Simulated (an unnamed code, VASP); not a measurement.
**Rb2As in VASP and in the unnamed code**

```
Rb As
1.0
     0.00000    4.89434    4.89434
     4.89434    0.00000    4.89434
     4.89434    4.89434    0.00000
Rb As
4 2
Direct
  0.62500 0.62500 0.62500
  0.12500 0.62500 0.62500
  0.62500 0.62500 0.12500
  0.62500 0.12500 0.62500
  0.00000 0.00000 0.00000
  0.25000 0.25000 0.25000
```

Alike in both runs: task relaxation of cell and atoms; functional PBE; k mesh 8 × 8 × 8; occupations gaussian, width 0.1 eV; no spin polarisation.

|  | VASP | unnamed code |
| --- | --- | --- |
| version | VASP 6.6.1 | unnamed code |
| potentials or method | VASP PAW PBE potentials, release 64 (Rb_sv, As) | scalar-relativistic, plane waves, PAW |
| plane-wave cutoff (eV) | 600 | 420 |
| valence electrons in the cell | 46 | 66 |

The unnamed code gave:

* gap on the k mesh at the Fermi level, each at its own relaxed structure (eV): none
* relaxed volume (Å³/atom): 39.08
* relaxed length of the cell vector where the two differ most in proportion (Å): 6.922

Task: Estimate VASP's values.

Result: gap on the k mesh at the Fermi level, each at its own relaxed structure (eV): none; relaxed volume (Å³/atom): 39.36; relaxed length of the cell vector where the two differ most in proportion (Å): 6.938.

A gap of «none» marks a metal or a gap that the smearing closes. VASP's potentials hold 46 valence electrons a cell and the unnamed code's 66, so a difference there can come from the potentials and not from the codes.

Cost of the runs:

- unnamed code: 18 s of wall time on 1 thread of an Intel Xeon 6975P-C (Granite Rapids), started by `dft run input.yaml --threads 1 --pin off --max-ram 2560MiB --backend cpu --events-out ev --progress --plain --runs-dir out`.

Each time is that of a single run on a host shared with other jobs, which can slow it. The unnamed code's time covers its whole relaxation, of 2 steps. The unnamed code was a development build.
